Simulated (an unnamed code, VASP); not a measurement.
# SbS: VASP beside the unnamed code

Contents of INCAR:

```
SYSTEM = SbS
  PREC = Accurate
  ENCUT = 520
  EDIFF = 1E-7
  ISMEAR = 0
  SIGMA = 0.1
  LREAL = .FALSE.
  LASPH = .TRUE.
  NELM = 100
  ALGO = Normal
  ISIF = 2
  LWAVE = .FALSE.
  LCHARG = .FALSE.
  GGA = PE
  NBANDS = 19
```

KPOINTS

```
Automatic mesh
0
G
  12 8 4
  0 0 0
```

File POSCAR:

```
SbS
1.0
    3.8480033024      0.0632266496      0.0541334656
    0.1323631804      4.8713544073      0.0391695932
    0.5325937714      1.1512696666      9.5238543727
Sb S
2 2
Direct
    0.2683876270      0.8065561906      0.4175074927
    0.7316123730      0.1934438094      0.5824925073
    0.7797300481      0.4256531226      0.3636139726
    0.2202699519      0.5743468774      0.6363860274
```

Input for the unnamed code:

```yaml
crystal:
  lattice:
    - [3.8480033024, 0.0632266496, 0.0541334656]
    - [0.1323631804, 4.8713544073, 0.0391695932]
    - [0.5325937714, 1.1512696666, 9.5238543727]
  atoms:
    - { symbol: Sb, position: [0.268387627, 0.8065561906, 0.4175074927] }
    - { symbol: Sb, position: [0.731612373, 0.1934438094, 0.5824925073] }
    - { symbol: S, position: [0.7797300481, 0.4256531226, 0.3636139726] }
    - { symbol: S, position: [0.2202699519, 0.5743468774, 0.6363860274] }
basis:
  ecutwfc: 420
kpoints:
  mp_grid: { grid: [12, 8, 4] }
hamiltonian:
  xc: pbe
scf:
  occupations: { method: gaussian, width: 0.1 }
output:
  forces: true
  stress: true
  eigenvalues: true
```

Alike in both runs: task single point; functional PBE; k mesh 12 × 8 × 4; occupations gaussian, width 0.1 eV; no spin polarisation.

|  | VASP | unnamed code |
| --- | --- | --- |
| version | VASP 6.6.1 | unnamed code |
| potentials or method | VASP PAW PBE potentials, release 64 (Sb, S), cutoff 520 eV | scalar-relativistic, plane waves, PAW |
| valence electrons in the cell | 22 | 42 |

VASP gave:

```
gap on the k mesh at the Fermi level (eV) : none
rms of the force components (eV/Å)        : 1.505
```

**Question.** What did the unnamed code give for the same quantities?

**Answer.** gap on the k mesh at the Fermi level (eV): none; rms of the force components (eV/Å): 1.454.

Atom by atom the forces differ by 0.052 eV/Å (rms over components). A gap of «none» marks a metal or a gap that the smearing closes. VASP's potentials hold 22 valence electrons a cell and the unnamed code's 42, so a difference there can come from the potentials and not from the codes.

Neither program's run includes spin-orbit coupling.

Run times:

- unnamed code: 61 s of wall time on 1 thread (processor not recorded), started by `dft run input.yaml --threads 1 --pin off --max-ram 1331MiB --backend cpu --events-out ev --progress --plain --runs-dir out`.

Each time is that of a single run on a host shared with other jobs, which can slow it. A run may also have computed things that aren't shown. The unnamed code was a development build.
